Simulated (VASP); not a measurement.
# CsSnBr3 (Pm-3m) in VASP: band structure with PBE

Aim: the band structure of CsSnBr3 with PBE.

Everything below comes from runs of VASP 6.6.1. Logs are shortened: lines on timing, memory, paths and dates and some standing lists are left out, and cuts for length are marked.

## (1) The cell of the first run

The structure is cubic, space group Pm-3m (No. 221). The conventional cell has a = 5.839 Å, b = 5.839 Å, c = 5.839 Å, α = 90.00°, β = 90.00°, γ = 90.00°. Cs (site symmetry m-3m) has 12 Br at 4.13 Å and 8 Sn at 5.06 Å within 5.4 Å. Within 3.8 Å of Sn (site symmetry m-3m) lie 6 Br at 2.92 Å. Br (site symmetry 4/mmm) has 2 Sn at 2.92 Å within 3.8 Å.

## (2) Band structure, PBE

INCAR reads:

```
ALGO = Normal
EDIFF = 1E-7
EFERMI = MIDGAP
ENCUT = 480
GGA = PE
GGA_COMPAT = F
ISMEAR = 0
LASPH = T
LCHARG = F
LREAL = F
LWAVE = F
NBANDS = 47
NELM = 120
PREC = Accurate
SIGMA = 0.03
```

KPOINTS reads:

```
Automatic mesh
0
Gamma
  6 6 6
  0 0 0
```

KPOINTS_OPT reads:

```
path GXMGRX,MR
32
line-mode
reciprocal
 0.0000000000  0.0000000000  0.0000000000  G
 0.0000000000  0.5000000000  0.0000000000  X

 0.0000000000  0.5000000000  0.0000000000  X
 0.5000000000  0.5000000000  0.0000000000  M

 0.5000000000  0.5000000000  0.0000000000  M
 0.0000000000  0.0000000000  0.0000000000  G

 0.0000000000  0.0000000000  0.0000000000  G
 0.5000000000  0.5000000000  0.5000000000  R

 0.5000000000  0.5000000000  0.5000000000  R
 0.0000000000  0.5000000000  0.0000000000  X

 0.5000000000  0.5000000000  0.0000000000  M
 0.5000000000  0.5000000000  0.5000000000  R
```

POSCAR reads:

```
CsSnBr3
1.0
    5.8390056100      0.0000000000      0.0000000000
    0.0000000000      5.8390056100      0.0000000000
    0.0000000000      0.0000000000      5.8390056100
Cs Sn Br
1 1 3
Direct
    0.0000000000      0.0000000000      0.0000000000
    0.5000000000      0.5000000000      0.5000000000
    0.0000000000      0.5000000000      0.5000000000
    0.5000000000      0.5000000000      0.0000000000
    0.5000000000      0.0000000000      0.5000000000
```

Potentials or basis: VASP PAW PBE potentials, release 64 (Cs_sv, Sn_d, Br).

Started as:

```
$ cat potpaw_PBE.64/Cs_sv/POTCAR potpaw_PBE.64/Sn_d/POTCAR potpaw_PBE.64/Br/POTCAR > POTCAR
$ mpirun -np 1 vasp_std > vasp.out
```

OUTCAR:

```text
EDIFF = 1E-7
   EFERMI = MIDGAP
   ENCUT = 480
   GGA = PE
   ISMEAR = 0
   LASPH = T
   LREAL = F
   NELM = 120
   PREC = Accurate

 ion  position               nearest neighbor table
   1  0.000  0.000  0.000-
   2  0.500  0.500  0.500-   3 2.92   4 2.92   5 2.92   4 2.92   5 2.92   3 2.92
   3  0.000  0.500  0.500-   2 2.92   2 2.92
   4  0.500  0.500  0.000-   2 2.92   2 2.92
   5  0.500  0.000  0.500-   2 2.92   2 2.92

  LATTYP: Found a simple cubic cell.
 ALAT       =     5.8390056100

  Lattice vectors:

 A1 = (   5.8390056100,   0.0000000000,   0.0000000000)
 A2 = (   0.0000000000,   5.8390056100,   0.0000000000)
 A3 = (   0.0000000000,   0.0000000000,   5.8390056100)

Analysis of symmetry for initial positions (statically):
=====================================================================
 Subroutine PRICEL returns:
 Original cell was already a primitive cell.

 Routine SETGRP: Setting up the symmetry group for a
 simple cubic supercell.

 Subroutine GETGRP returns: Found 48 space group operations
 (whereof 48 operations were pure point group operations)
 out of a pool of 48 trial point group operations.

The static configuration has the point symmetry O_h .

Analysis of symmetry for dynamics (positions and initial velocities):
=====================================================================
 Subroutine PRICEL returns:
 Original cell was already a primitive cell.

 Routine SETGRP: Setting up the symmetry group for a
 simple cubic supercell.

 Subroutine GETGRP returns: Found 48 space group operations
 (whereof 48 operations were pure point group operations)
 out of a pool of 48 trial point group operations.

The dynamic configuration has the point symmetry O_h .

 Subroutine INISYM returns: Found 48 space group operations
 (whereof 48 operations are pure point group operations),
 and found     1 'primitive' translations

----------------------------------------------------------------------------------------

                                     Primitive cell

  volume of cell :     199.0750

  direct lattice vectors                    reciprocal lattice vectors
     5.839005610  0.000000000  0.000000000     0.171262038  0.000000000  0.000000000
     0.000000000  5.839005610  0.000000000     0.000000000  0.171262038  0.000000000
     0.000000000  0.000000000  5.839005610     0.000000000  0.000000000  0.171262038

  length of vectors
     5.839005610  5.839005610  5.839005610     0.171262038  0.171262038  0.171262038

  position of ions in fractional coordinates (direct lattice)
     0.000000000  0.000000000  0.000000000
     0.500000000  0.500000000  0.500000000
     0.000000000  0.500000000  0.500000000
     0.500000000  0.500000000  0.000000000
     0.500000000  0.000000000  0.500000000

  ion indices of the primitive-cell ions
   primitive index   ion index
                 1           1
                 2           2
                 3           3
                 4           4
                 5           5

----------------------------------------------------------------------------------------

 KPOINTS: Automatic mesh

Automatic generation of k-mesh.
 Grid dimensions read from file:
 generate k-points for:    6    6    6

 Generating k-lattice:

  Cartesian coordinates                     Fractional coordinates (reciprocal lattice)
     0.028543673  0.000000000  0.000000000     0.166666667  0.000000000  0.000000000
     0.000000000  0.028543673  0.000000000     0.000000000  0.166666667  0.000000000
     0.000000000  0.000000000  0.028543673     0.000000000  0.000000000  0.166666667

  Length of vectors
     0.028543673  0.028543673  0.028543673

  Shift w.r.t. Gamma in fractional coordinates (k-lattice)
     0.000000000  0.000000000  0.000000000

 Subroutine IBZKPT returns following result:
 ===========================================

 Found     20 irreducible k-points:

 Following reciprocal coordinates:
            Coordinates               Weight
  0.000000  0.000000  0.000000      1.000000
  0.166667  0.000000  0.000000      6.000000
  0.333333  0.000000  0.000000      6.000000
  0.500000  0.000000  0.000000      3.000000
  0.166667  0.166667  0.000000     12.000000
  0.333333  0.166667  0.000000     24.000000
[... 12 lines left out ...]
  0.500000  0.500000  0.333333      6.000000
  0.500000  0.500000  0.500000      1.000000
   k-points           NKPTS =     20   k-points in BZ     NKDIM =     20   number of bands    NBANDS=     47
   number of dos      NEDOS =    301   number of ions     NIONS =      5
   total plane-waves  NPLWV =  74088
   dimension x,y,z NGX =    42 NGY =   42 NGZ =   42
   dimension x,y,z NGXF=    84 NGYF=   84 NGZF=   84
   ions per type =               1   1   3
   NGX,Y,Z   is equivalent  to a cutoff of  11.96, 11.96, 11.96 a.u.
   NGXF,Y,Z  is equivalent  to a cutoff of  23.92, 23.92, 23.92 a.u.
 SYSTEM =  unknown system
   PREC   = accura    normal or accurate (medium, high low for compatibility)
   ISTART =      0    job   : 0-new  1-cont  2-samecut
   ICHARG =      2    charge: 1-file 2-atom 10-const
   ISPIN  =      1    spin polarized calculation?
   LNONCOLLINEAR =      F non collinear calculations
   LSORBIT =      F    spin-orbit coupling
   LASPH  =      T    aspherical Exc in radial PAW
   ENCUT  =  480.0 eV  35.28 Ry    5.94 a.u.  10.43 10.43 10.43*2*pi/ulx,y,z
   NELM   =    120;   NELMIN=  2; NELMDL= -5     # of ELM steps
   EDIFF  = 0.1E-06   stopping-criterion for ELM
   LREAL  =      F    real-space projection
   EDIFFG = 0.1E-05   stopping-criterion for IOM
   NSW    =      0    number of steps for IOM
   IBRION =     -1    ionic relax: 0-MD 1-quasi-New 2-CG
   NFREE  =      0    steps in history (QN), initial steepest desc. (CG)
   ISIF   =      2    stress and relaxation
   ISYM   =      2    0-nonsym 1-usesym 2-fastsym
   POTIM  = 0.5000    time-step for ionic-motion
   TEBEG  =    0.0;   TEEND  =   0.0 temperature during run

   SCALEE = 1.0000    scale energy and forces
   PSTRESS=    0.0 pullay stress
   NELECT =      44.0000    total number of electrons
   NUPDOWN=      -1.0000    fix difference up-down
   EMIN   =  10.00;   EMAX   =-10.00  energy-range for DOS
   EFERMI =   0.00;   METHOD = MIDGAP
   ISMEAR =     0;   SIGMA  =   0.03  broadening in eV -4-tet -1-fermi 0-gaus
   EFERMI_NEDOS =   21; number of points for ismear=-14 and -15
   IALGO  =     38    algorithm
   IMIX   =      4    mixing-type and parameters
     AMIX     =   0.40;   BMIX     =  1.00
     AMIX_MAG =   1.60;   BMIX_MAG =  1.00
  volume/ion in A,a.u.               =      39.81       268.68
  Fermi-wavevector in a.u.,A,eV,Ry     =   0.989814  1.870477 13.330054  0.979731
  Thomas-Fermi vector in A             =   2.121439
   LORBIT       =      0    0 simple, 1 ext, 2 COOP (PROOUT), +10 PAW based schemes
   GGA     = PE    functional components
   LHFCALC =     F    Hartree Fock is set to
   AEXX    =    0.0000 exact exchange contribution
   IVDW    =     0    specifies the selected vdW correction
   LEPSILON=     F    determine dielectric tensor
   LRPA    =     F    only Hartree local field effects (RPA)

   CSHIFT  =0.1000    complex shift for real part using Kramers Kronig

   OMEGAMAX=  -1.0    maximum frequency
 non-spin polarized calculation
 Gauss-broadening in eV      SIGMA  =   0.03
  energy-cutoff  :      480.00
  volume of cell :      199.07
 maximum number of plane-waves:      4788
 NGX is ok and might be reduce to    42

 number of electron      44.0000004 magnetization

 Free energy of the ion-electron system (eV)
  ---------------------------------------------------
  ext. energy  EPLUGINS =         0.00000000
  ---------------------------------------------------
  free energy    TOTEN  =       -15.82404443 eV

  energy without entropy =      -15.82404443  energy(sigma->0) =      -15.82404443

 E-fermi :   2.4235     XC(G=0):  -7.6593

 val. band max:        2.1722548172   @ k =   0.5000   0.5000   0.5000
 cond. band min:       2.6747997872   @ k =   0.5000   0.5000   0.5000
 fundamental gap:      0.5025449700
 Fermi energy:         2.4235273022

 k-point     1 :       0.0000    0.0000    0.0000
  band No.  band energies     occupation
      1     -20.0991      2.00000
      2     -20.0275      2.00000
      3     -20.0275      2.00000
      4     -20.0007      2.00000
      5     -20.0007      2.00000
      6     -20.0007      2.00000
[... 26 lines left out ...]
     33       8.7994      0.00000
     34       8.7994      0.00000

 k-point     2 :       0.1667    0.0000    0.0000
  band No.  band energies     occupation
      1     -20.0988      2.00000
      2     -20.0275      2.00000
      3     -20.0260      2.00000
      4     -20.0008      2.00000
      5     -20.0008      2.00000
      6     -20.0008      2.00000
[... 26 lines left out ...]
     33       8.9605      0.00000
     34       8.9605      0.00000

 k-point     3 :       0.3333    0.0000    0.0000
  band No.  band energies     occupation
      1     -20.0982      2.00000
      2     -20.0275      2.00000
      3     -20.0231      2.00000
      4     -20.0009      2.00000
      5     -20.0009      2.00000
      6     -20.0008      2.00000
[... 26 lines left out ...]
     33       8.9172      0.00000
     34       8.9172      0.00000
[... 556 lines left out ...]
 k-point    19 :       0.5000    0.5000    0.3333
  band No.  band energies     occupation
      1     -20.0963      2.00000
      2     -20.0200      2.00000
      3     -20.0185      2.00000
      4     -20.0011      2.00000
      5     -20.0011      2.00000
      6     -20.0011      2.00000
[... 26 lines left out ...]
     33       9.0625      0.00000
     34       9.4354      0.00000

 k-point    20 :       0.5000    0.5000    0.5000
  band No.  band energies     occupation
      1     -20.0960      2.00000
      2     -20.0185      2.00000
      3     -20.0185      2.00000
      4     -20.0012      2.00000
      5     -20.0012      2.00000
      6     -20.0012      2.00000
[... 26 lines left out ...]
     33       9.4447      0.00000
     34       9.4447      0.00000
 [bands above 34 left out]

------------------------ aborting loop because EDIFF is reached ----------------------------------------

  FORCE on cell =-STRESS in cart. coord.  units (eV):
  Direction    XX          YY          ZZ          XY          YZ          ZX
  --------------------------------------------------------------------------------------
  -------------------------------------------------------------------------------------
  Total        0.7552695      0.7552695      0.7552695      0.0000000     -0.0000000      0.0000000
  in kB        6.0784920      6.0784920      6.0784920      0.0000000     -0.0000000      0.0000000
  external PRESSURE =       6.0784920 kB  Pullay stress =       0.0000000 kB

 VOLUME and BASIS-vectors are now :
 -----------------------------------------------------------------------------
  energy-cutoff  :      480.00
  volume of cell :      199.07
      direct lattice vectors                 reciprocal lattice vectors
     5.839005610  0.000000000  0.000000000     0.171262038  0.000000000  0.000000000
     0.000000000  5.839005610  0.000000000     0.000000000  0.171262038  0.000000000
     0.000000000  0.000000000  5.839005610     0.000000000  0.000000000  0.171262038

 POSITION                                       TOTAL-FORCE (eV/Angst)
 -----------------------------------------------------------------------------------
      0.00000      0.00000      0.00000         0.000000      0.000000      0.000000
      2.91950      2.91950      2.91950         0.000000      0.000000      0.000000
      0.00000      2.91950      2.91950         0.000000      0.000000      0.000000
      2.91950      2.91950      0.00000         0.000000      0.000000      0.000000
      2.91950      0.00000      2.91950         0.000000      0.000000      0.000000
 -----------------------------------------------------------------------------------
    total drift:                                0.000000     -0.000000     -0.000000

  FREE ENERGIE OF THE ION-ELECTRON SYSTEM (eV)
  ---------------------------------------------------
  free  energy   TOTEN  =       -15.8240444343 eV

  energy  without entropy=      -15.8240444343  energy(sigma->0) =      -15.82404443
```

It took 12 min on 1 thread of AMD EPYC 7R13 (Zen 3), shared host; peak memory 0.39 GiB.

Results:

```
Free energy             : -15.8240 eV
Pressure                : 0.6 GPa
Band gap on the k mesh  : 0.50 eV
Band gap along the path : 0.50 eV
```

Levels at the corners of the path, in eV from the valence-band top:
```csv
point,band 18,band 19,band 20,band 21,band 22,band 23,band 24,band 25,band 26,band 27
Γ,-3.01,-3.01,-2.88,-2.88,-2.88,2.24,3.28,3.28,3.93,3.93
X,-3.18,-3.14,-3.00,-3.00,-1.99,1.49,3.67,4.31,4.32,4.34
X,-3.18,-3.14,-3.00,-3.00,-1.99,1.49,3.67,4.31,4.32,4.34
M,-3.31,-3.26,-3.26,-2.53,-0.97,1.03,1.03,3.93,4.39,4.82
M,-3.31,-3.26,-3.26,-2.53,-0.97,1.03,1.03,3.93,4.39,4.82
Γ,-3.01,-3.01,-2.88,-2.88,-2.88,2.24,3.28,3.28,3.93,3.93
Γ,-3.01,-3.01,-2.88,-2.88,-2.88,2.24,3.28,3.28,3.93,3.93
R,-3.30,-2.51,-2.51,-2.51,0.00,0.50,0.50,0.50,3.73,4.34
R,-3.30,-2.51,-2.51,-2.51,0.00,0.50,0.50,0.50,3.73,4.34
X,-3.18,-3.14,-3.00,-3.00,-1.99,1.49,3.67,4.31,4.32,4.34
M,-3.31,-3.26,-3.26,-2.53,-0.97,1.03,1.03,3.93,4.39,4.82
R,-3.30,-2.51,-2.51,-2.51,0.00,0.50,0.50,0.50,3.73,4.34
```

Caveat: semilocal functionals underestimate gaps, and a narrow one can read as zero; spin-orbit coupling is left out, which moves the levels of the heavy elements.
